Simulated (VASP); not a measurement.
A run of VASP 6.6.1:

INCAR

```
SYSTEM = BeSi
PREC = Accurate ; ENCUT = 600
EDIFF = 1E-6 ; ISMEAR = -1
SIGMA = 0.05 ; LREAL = .False.
LASPH = .True. ; NELM = 120
ALGO = Normal ; ISIF = 2
LWAVE = .False. ; LCHARG = .False.
GGA = PE ; NBANDS = 10
GGA_COMPAT = .False.
```

Contents of KPOINTS:

```
Automatic mesh
0
Gamma
  14 14 11
  0 0 0
```

File POSCAR:

```
BeSi
1.0
    2.5556768585      0.0000000000      0.0000000000
    0.0000000000      2.5556768585      0.0000000000
    0.0000000000      0.0000000000      3.4196826506
Be Si
1 1
Direct
    0.0138339086      0.0138339086      0.0000000000
    0.5000000000      0.5000000000      0.5000000000
```

Potentials or basis: VASP PAW PBE potentials, release 64 (Be, Si).

Launch:

```sh
$ cat potpaw_PBE.64/Be/POTCAR potpaw_PBE.64/Si/POTCAR > POTCAR
$ mpirun -np 1 vasp_std > vasp.out
```

Hardware: 1 thread of Intel(R) Xeon(R) Processor (Emerald Rapids) (shared host).

Problem. How long does it take, and how much memory?

Solution. Wall time 41 s on 1 thread of Intel(R) Xeon(R) Processor (Emerald Rapids), on a shared host, peak memory 0.2 GiB. Counts: scf iterations 11, k points 342.
